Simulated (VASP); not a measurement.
# Se (P3_121) in VASP: single point with PBE+D3(BJ)

Aim: the single point of Se with PBE+D3(BJ).

All numbers are computed with VASP 6.6.1; they aren't measurements. Logs are shortened: lines on timing, memory, paths and dates and some standing lists are left out, and cuts for length are marked.

## 1. The cell of the first run

It takes space group P3_121 (No. 152, trigonal). Conventional cell: a = 4.068 Å, b = 4.068 Å, c = 5.128 Å, α = 90.00°, β = 90.00°, γ = 120.00°. Within 3.2 Å of Se (site symmetry 2) lie 6 Se at 2.44 to 3.20 Å. Se (site symmetry 2) has 6 Se at 2.44 to 3.20 Å within 3.2 Å.

## 2. Single point, PBE+D3(BJ)

Contents of INCAR:

```
SYSTEM = Se
ALGO     = Normal         ! electronic algorithm
EDIFF    = 1E-6           ! SCF threshold, eV
ENCUT    = 520            ! plane-wave cutoff, eV
GGA      = PE             ! functional
ISIF     = 2              ! what is computed and relaxed
ISMEAR   = 0              ! smearing method
IVDW     = 12             ! dispersion correction
LASPH    = .TRUE.         ! aspherical terms in the spheres
LCHARG   = .TRUE.         ! write CHGCAR
LELF     = .TRUE.         ! ELF
LREAL    = .FALSE.        ! projectors in reciprocal space
LVHAR    = .TRUE.       
LWAVE    = .FALSE.        ! write WAVECAR
NBANDS   = 27             ! bands
NELM     = 100            ! most SCF steps
PREC     = Accurate       ! precision mode
SIGMA    = 0.1            ! smearing width, eV
```

Contents of KPOINTS:

```
k-points
0
G
  8 6 6
  0 0 0
```

Contents of POSCAR:

```
Se
1.0
   -2.0340734954      3.5231186404      0.0000000000
    0.0000000000      0.0000000000      5.1277305414
    6.1022204862      3.5231186404      0.0000000000
Se
6
Direct
    0.8763274774      0.3333333333      0.1236725226
    0.3763274774      0.3333333333      0.6236725226
    0.7473450451      0.6666666667      0.5000000000
    0.2473450451      0.6666666667      0.0000000000
    0.3763274774      0.0000000000      0.3763274774
    0.8763274774      0.0000000000      0.8763274774
```

Potentials or basis: VASP PAW PBE potentials, release 64 (Se).

Launch:

```bash
$ cat potpaw_PBE.64/Se/POTCAR > POTCAR
$ mpirun -np 1 vasp_std > vasp.out
```

OUTCAR:

```text
SYSTEM = Se
   EDIFF = 1E-6
   ENCUT = 520
   GGA = PE
   ISIF = 2
   ISMEAR = 0
   IVDW = 12
   LASPH = .TRUE.
   LREAL = .FALSE.
   NELM = 100
   PREC = Accurate
 IVDW          = 12

 ion  position               nearest neighbor table
   1  0.876  0.333  0.124-   6 2.44   4 2.44
   2  0.376  0.333  0.624-   5 2.44   3 2.44
   3  0.747  0.667  0.500-   5 2.44   2 2.44
   4  0.247  0.667  0.000-   6 2.44   1 2.44
   5  0.376  0.000  0.376-   3 2.44   2 2.44
   6  0.876  0.000  0.876-   4 2.44   1 2.44

  LATTYP: Found a simple orthorhombic cell.
 ALAT       =     4.0681469908
 B/A-ratio  =     1.2604585215
 C/A-ratio  =     1.7320508076

  Lattice vectors:

 A1 = (  -2.0340734954,   3.5231186404,   0.0000000000)
 A2 = (   0.0000000000,   0.0000000000,   5.1277305414)
 A3 = (   6.1022204862,   3.5231186404,   0.0000000000)

Analysis of symmetry for initial positions (statically):
=====================================================================
 Subroutine PRICEL returns following result:

  LATTYP: Found a hexagonal cell.
 ALAT       =     4.0681469908
 C/A-ratio  =     1.2604585215

  Lattice vectors:

 A1 = (   2.0340734954,   3.5231186404,   0.0000000000)
 A2 = (  -4.0681469908,   0.0000000000,   0.0000000000)
 A3 = (   0.0000000000,   0.0000000000,   5.1277305414)

   2 primitive cells build up your supercell.

 Routine SETGRP: Setting up the symmetry group for a
 simple orthorhombic supercell.

 Subroutine GETGRP returns: Found  2 space group operations
 (whereof  1 operations were pure point group operations)
 out of a pool of  8 trial point group operations.

The static configuration has the point symmetry C_1 .
 The point group associated with its full space group is C_2 .

Analysis of symmetry for dynamics (positions and initial velocities):
=====================================================================
 Subroutine PRICEL returns following result:

  LATTYP: Found a hexagonal cell.
 ALAT       =     4.0681469908
 C/A-ratio  =     1.2604585215

  Lattice vectors:

 A1 = (   2.0340734954,   3.5231186404,   0.0000000000)
 A2 = (  -4.0681469908,   0.0000000000,   0.0000000000)
 A3 = (   0.0000000000,   0.0000000000,   5.1277305414)

   2 primitive cells build up your supercell.

 Routine SETGRP: Setting up the symmetry group for a
 simple orthorhombic supercell.

 Subroutine GETGRP returns: Found  2 space group operations
 (whereof  1 operations were pure point group operations)
 out of a pool of  8 trial point group operations.

The dynamic configuration has the point symmetry C_1 .
 The point group associated with its full space group is C_2 .

 Subroutine INISYM returns: Found  2 space group operations
 (whereof  1 operations are pure point group operations),
 and found     2 'primitive' translations

----------------------------------------------------------------------------------------

                                     Primitive cell

  volume of cell :      73.4935

  direct lattice vectors                    reciprocal lattice vectors
     2.034073495  3.523118640  0.000000000     0.000000000  0.283839434  0.000000000
    -4.068146991  0.000000000  0.000000000    -0.245812160  0.141919717  0.000000000
     0.000000000  0.000000000  5.127730541     0.000000000  0.000000000  0.195018048

  length of vectors
     4.068146991  4.068146991  5.127730541     0.283839434  0.283839434  0.195018048

  position of ions in fractional coordinates (direct lattice)
     0.000000000  0.752654955  0.333333333
     0.247345045  0.247345045  0.666666667
     0.752654955  1.000000000  0.000000000

  ion indices of the primitive-cell ions
   primitive index   ion index
                 1           1
                 2           4
                 3           6

----------------------------------------------------------------------------------------

 KPOINTS: k-points

Automatic generation of k-mesh.
 Grid dimensions read from file:
 generate k-points for:    8    6    6

 Generating k-lattice:

  Cartesian coordinates                     Fractional coordinates (reciprocal lattice)
    -0.015363260  0.026609947  0.000000000     0.125000000  0.000000000  0.000000000
     0.000000000  0.000000000  0.032503008     0.000000000  0.166666667  0.000000000
     0.020484347  0.011826643  0.000000000    -0.000000000  0.000000000  0.166666667

  Length of vectors
     0.030726520  0.032503008  0.023653286

  Shift w.r.t. Gamma in fractional coordinates (k-lattice)
     0.000000000  0.000000000  0.000000000

 Subroutine IBZKPT returns following result:
 ===========================================

 Found    100 irreducible k-points:

 Following reciprocal coordinates:
            Coordinates               Weight
  0.000000  0.000000  0.000000      1.000000
  0.125000  0.000000  0.000000      2.000000
  0.250000  0.000000  0.000000      2.000000
  0.375000  0.000000 -0.000000      2.000000
  0.500000  0.000000  0.000000      1.000000
  0.000000  0.166667  0.000000      2.000000
[... 16 lines left out ...]
  0.250000  0.000000  0.166667      4.000000
  0.375000  0.000000  0.166667      4.000000
 [... further k-points ...]
   k-points           NKPTS =    100   k-points in BZ     NKDIM =    100   number of bands    NBANDS=     27
   number of dos      NEDOS =    301   number of ions     NIONS =      6
   total plane-waves  NPLWV =  64800
   dimension x,y,z NGX =    30 NGY =   40 NGZ =   54
   dimension x,y,z NGXF=    60 NGYF=   80 NGZF=  108
   ions per type =               6
   NGX,Y,Z   is equivalent  to a cutoff of  12.26, 12.97, 12.74 a.u.
   NGXF,Y,Z  is equivalent  to a cutoff of  24.52, 25.94, 25.48 a.u.
 SYSTEM =  Se
   PREC   = accura    normal or accurate (medium, high low for compatibility)
   ISTART =      0    job   : 0-new  1-cont  2-samecut
   ICHARG =      2    charge: 1-file 2-atom 10-const
   ISPIN  =      1    spin polarized calculation?
   LNONCOLLINEAR =      F non collinear calculations
   LSORBIT =      F    spin-orbit coupling
   LASPH  =      T    aspherical Exc in radial PAW
   ENCUT  =  520.0 eV  38.22 Ry    6.18 a.u.   7.56  9.53 13.10*2*pi/ulx,y,z
   NELM   =    100;   NELMIN=  2; NELMDL= -5     # of ELM steps
   EDIFF  = 0.1E-05   stopping-criterion for ELM
   LREAL  =      F    real-space projection
   EDIFFG = 0.1E-04   stopping-criterion for IOM
   NSW    =      0    number of steps for IOM
   IBRION =     -1    ionic relax: 0-MD 1-quasi-New 2-CG
   NFREE  =      0    steps in history (QN), initial steepest desc. (CG)
   ISIF   =      2    stress and relaxation
   ISYM   =      2    0-nonsym 1-usesym 2-fastsym
   POTIM  = 0.5000    time-step for ionic-motion
   TEBEG  =    0.0;   TEEND  =   0.0 temperature during run
   PSTRESS=    0.0 pullay stress
   NELECT =      36.0000    total number of electrons
   NUPDOWN=      -1.0000    fix difference up-down
   EMIN   =  10.00;   EMAX   =-10.00  energy-range for DOS
   EFERMI =   0.00;   METHOD = LEGACY
   ISMEAR =     0;   SIGMA  =   0.10  broadening in eV -4-tet -1-fermi 0-gaus
   EFERMI_NEDOS =   21; number of points for ismear=-14 and -15
   IALGO  =     38    algorithm
   IMIX   =      4    mixing-type and parameters
     AMIX     =   0.40;   BMIX     =  1.00
     AMIX_MAG =   1.60;   BMIX_MAG =  1.00
  volume/ion in A,a.u.               =      24.50       165.32
  Fermi-wavevector in a.u.,A,eV,Ry     =   1.024274  1.935596 14.274367  1.049136
  Thomas-Fermi vector in A             =   2.158052
   LORBIT       =      0    0 simple, 1 ext, 2 COOP (PROOUT), +10 PAW based schemes
   GGA     = PE    functional components
   LHFCALC =     F    Hartree Fock is set to
   AEXX    =    0.0000 exact exchange contribution
   IVDW    =    12    specifies the selected vdW correction
   LEPSILON=     F    determine dielectric tensor
   LRPA    =     F    only Hartree local field effects (RPA)
 non-spin polarized calculation
 Gauss-broadening in eV      SIGMA  =   0.10
  energy-cutoff  :      520.00
  volume of cell :      146.99
 maximum number of plane-waves:      3990
   NGX = 15   NGY = 19   NGZ = 27

 number of electron      35.9999999 magnetization

 Free energy of the ion-electron system (eV)
  ---------------------------------------------------
  ext. energy  EPLUGINS =         0.00000000
  ---------------------------------------------------
  free energy    TOTEN  =       -20.84741764 eV

  energy without entropy =      -20.84741746  energy(sigma->0) =      -20.84741755

 E-fermi :   4.0370     XC(G=0):  -9.4321

 val. band max:        3.7365513913   @ k =   0.2500   0.5000   0.0000
 cond. band min:       4.3270588471   @ k =   0.3750   0.5000  -0.0000
 fundamental gap:      0.5905074558
 Fermi energy:         4.0369573360

 k-point     1 :       0.0000    0.0000    0.0000
  band No.  band energies     occupation
      1     -12.2737      2.00000
      2     -11.3606      2.00000
      3      -8.9328      2.00000
      4      -8.2313      2.00000
      5      -8.2312      2.00000
      6      -8.0554      2.00000
[... 19 lines left out ...]
     26      10.0924      0.00000
     27      10.0924      0.00000

 k-point     2 :       0.1250    0.0000    0.0000
  band No.  band energies     occupation
      1     -12.1968      2.00000
      2     -11.3235      2.00000
      3      -8.8749      2.00000
      4      -8.2666      2.00000
      5      -8.2149      2.00000
      6      -8.1586      2.00000
[... 19 lines left out ...]
     26       9.9305      0.00000
     27      10.0411      0.00000

 k-point     3 :       0.2500    0.0000    0.0000
  band No.  band energies     occupation
      1     -11.9806      2.00000
      2     -11.2456      2.00000
      3      -8.7168      2.00000
      4      -8.4087      2.00000
      5      -8.3778      2.00000
      6      -8.1878      2.00000
[... 594 lines left out ...]
      1     -11.9410      2.00000
      2     -11.3090      2.00000
      3      -8.7019      2.00000
      4      -8.4219      2.00000
      5      -8.3622      2.00000
      6      -8.1630      2.00000
[... 19 lines left out ...]
     26       9.4937      0.00000
     27      10.1532      0.00000

 k-point    24 :       0.3750    0.0000    0.1667
  band No.  band energies     occupation
      1     -11.6465      2.00000
      2     -11.2590      2.00000
      3      -8.7479      2.00000
      4      -8.6166      2.00000
      5      -8.3624      2.00000
      6      -8.1540      2.00000
[... 19 lines left out ...]
     26       9.3699      0.00000
     27      10.4048      0.00000

 [... further k-points ...]

------------------------ aborting loop because EDIFF is reached ----------------------------------------

 Edisp (eV)   -2.13702

 E8    (eV) :    -0.8830

  FORCE on cell =-STRESS in cart. coord.  units (eV):
  Direction    XX          YY          ZZ          XY          YZ          ZX
  --------------------------------------------------------------------------------------
  -------------------------------------------------------------------------------------
  Total       0.05827     0.05210     0.14598     0.00534     0.00141     0.00244
  in kB       0.63512     0.56790     1.59123     0.05822     0.01536     0.02660
  external pressure =        0.93 kB  Pullay stress =        0.00 kB

 VOLUME and BASIS-vectors are now :
 -----------------------------------------------------------------------------
  energy-cutoff  :      520.00
  volume of cell :      146.99
      direct lattice vectors                 reciprocal lattice vectors
    -2.034073495  3.523118640  0.000000000    -0.122906080  0.212879575  0.000000000
     0.000000000  0.000000000  5.127730541     0.000000000  0.000000000  0.195018048
     6.102220486  3.523118640  0.000000000     0.122906080  0.070959858  0.000000000

 POSITION                                       TOTAL-FORCE (eV/Angst)
 -----------------------------------------------------------------------------------
     -1.02784      3.52312      1.70924         0.018812      0.000690     -0.000954
      3.04031      3.52312      1.70924         0.018812      0.000690     -0.000954
      1.53096      4.39454      3.41849        -0.008809      0.015257     -0.000000
     -0.50312      0.87143      3.41849        -0.008809      0.015257     -0.000000
      1.53096      2.65169      0.00000        -0.010003     -0.015947      0.000954
      3.56503      6.17481      0.00000        -0.010003     -0.015947      0.000954
 -----------------------------------------------------------------------------------
    total drift:                               -0.000064      0.000108      0.000000

  FREE ENERGIE OF THE ION-ELECTRON SYSTEM (eV)
  ---------------------------------------------------
  free  energy   TOTEN  =       -22.9844375738 eV

  energy  without entropy=      -22.9844373960  energy(sigma->0) =      -22.98443748
```

It took 9.7 min on 1 thread of Intel Xeon 8259CL, shared host; peak memory 0.43 GiB.

What came out:

| Quantity | Value |
| --- | --- |
| Free energy | -22.9844 eV |
| Pressure | 0.1 GPa |
| Largest force | 0.019 eV/Å |
| Band gap on the k mesh | 0.59 eV |
| Dispersion energy per atom | -0.356 eV |

Forces in eV/Å, atoms in the order of the input:
```
Se   0.019  0.001 -0.001
Se   0.019  0.001 -0.001
Se  -0.009  0.015  0.000
Se  -0.009  0.015  0.000
Se  -0.010 -0.016  0.001
Se  -0.010 -0.016  0.001
```

Stress tensor (GPa, compression positive):
```
0.06 0.01 0.00
0.01 0.06 0.00
0.00 0.00 0.16
```

Caveat: semilocal functionals underestimate gaps, and a narrow one can read as zero. A k mesh can miss the band edges.
